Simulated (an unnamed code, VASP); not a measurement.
**CaNb3 in VASP and in the unnamed code**

The input INCAR:

```
  PREC = Accurate
  ENCUT = 600
  EDIFF = 1E-7
  ISMEAR = 0
  SIGMA = 0.1
  LREAL = F
  LASPH = T
  NELM = 100
  ALGO = Fast
  ISIF = 3
  LWAVE = F
  LCHARG = F
  GGA = PE
  IBRION = 2
  NSW = 100
  EDIFFG = -0.01
```

The input KPOINTS:

```
regular mesh
0
Gamma
  10 10 10
```

File POSCAR:

```
CaNb3
1.0
    4.3461754040      0.0000000000      0.0000000000
    0.0000000000      4.3461754040      0.0000000000
    0.0000000000      0.0000000000      4.3461754040
Ca Nb
1 3
Direct
    0.0000000000      0.0000000000      0.0000000000
    0.0000000000      0.5000000000      0.5000000000
    0.5000000000      0.0000000000      0.5000000000
    0.5000000000      0.5000000000      0.0000000000
```

Input for the unnamed code:

```yaml
crystal:
  lattice:
    - [4.346175404, 0.0, 0.0]
    - [0.0, 4.346175404, 0.0]
    - [0.0, 0.0, 4.346175404]
  atoms:
    - { symbol: Ca, position: [0.0, 0.0, 0.0] }
    - { symbol: Nb, position: [0.0, 0.5, 0.5] }
    - { symbol: Nb, position: [0.5, 0.0, 0.5] }
    - { symbol: Nb, position: [0.5, 0.5, 0.0] }
basis:
  ecutwfc: 420
kpoints:
  mp_grid: { grid: [10, 10, 10] }
hamiltonian:
  xc: pbe
scf:
  occupations: { method: gaussian, width: 0.1 }
output:
  forces: true
  stress: true
  eigenvalues: true
relax:
  adjacent_minimum: "off"
  f_tol: 0.01
  max_steps: 80
  cell: { stress_tol: 0.05 }
```

Alike in both runs: task relaxation of cell and atoms; functional PBE; k mesh 10 × 10 × 10; occupations gaussian, width 0.1 eV; no spin polarisation.

```csv
,VASP,unnamed code
version,VASP 6.6.1,unnamed code
potentials or method,"VASP PAW PBE potentials, release 64 (Ca_sv, Nb_sv)","scalar-relativistic, plane waves, PAW"
plane-wave cutoff (eV),600,420
valence electrons in the cell,49,49
```

|  | VASP | unnamed code | unnamed code less VASP |
| --- | --- | --- | --- |
| gap on the k mesh at the Fermi level, each at its own relaxed structure (eV) | none | none | - |
| relaxed volume (Å³/atom) | 20.59 | 20.60 | +0.010 |
| relaxed length of the cell vector where the two differ most in proportion (Å) | 4.351 | 4.352 | +0.0007 |

A gap of «none» marks a metal or a gap that the smearing closes.

Cost of the runs:

- unnamed code: 11 s of wall time on 1 thread of an AMD EPYC 9R45 (Zen 5), started by `dft run input.yaml --threads 1 --pin off --max-ram 2560MiB --backend cpu --events-out ev --progress --plain --runs-dir out`.

Each run was timed once on a shared host, so it is rough. The unnamed code's time covers its whole relaxation, of 4 steps. The unnamed code was a development build. These times show the scale of the cost.
